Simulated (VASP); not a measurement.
A run of VASP 6.6.1 is set up as follows.

INCAR

```
PREC = Accurate ; ENCUT = 500
EDIFF = 1E-6 ; ISMEAR = 0
SIGMA = 0.15 ; LREAL = F
LASPH = T ; NELM = 120
ALGO = Normal ; ISIF = 2
LWAVE = F ; LCHARG = F
GGA = PE ; NBANDS = 46
GGA_COMPAT = F
```

Contents of KPOINTS:

```
Automatic mesh
0
Gamma
  3 3 2
```

POSCAR

```
ZnCd3Se2S2
1.0
    4.8731053314      0.0000000028      0.0000000000
   -2.4365526681      4.2202330109      0.0000000000
    0.0000000000      0.0000000000     11.3371900792
Zn Cd Se S
1 3 2 2
Direct
    0.0000000000      0.0000000000      0.5000000000
    0.0000000000      0.0000000000      0.7404089901
    0.0000000000      0.0000000000      0.2595910099
    0.0000000000      0.0000000000      0.0000000000
    0.3333333333      0.6666666667      0.0000000000
    0.6666666667      0.3333333333      0.0000000000
    0.3333333333      0.6666666667      0.5000000000
    0.6666666667      0.3333333333      0.5000000000
```

Potentials or basis: VASP PAW PBE potentials, release 64 (Zn, Cd, Se, S).

Command:

```bash
$ cat potpaw_PBE.64/Zn/POTCAR potpaw_PBE.64/Cd/POTCAR potpaw_PBE.64/Se/POTCAR potpaw_PBE.64/S/POTCAR > POTCAR
$ mpirun -np 1 vasp_std > vasp.out
```

(1) What does it give for the largest force?

(2) What does it give for the band gap on the k mesh?

(3) What does it give for the pressure?

Results:

(1) 0.069 eV/Å.

(2) zero (bands 36 and 37 overlap by 0.29 eV).

(3) 0.2 GPa.

Caveat: the k points lie up to 0.50 Å⁻¹ apart; semilocal functionals underestimate gaps, and a narrow one can read as zero.

Cost: the PBE single point behind this (8 atoms in its input) took 67 s (wall time) on one MPI rank of Intel Xeon (Emerald Rapids). The host was shared with other jobs.
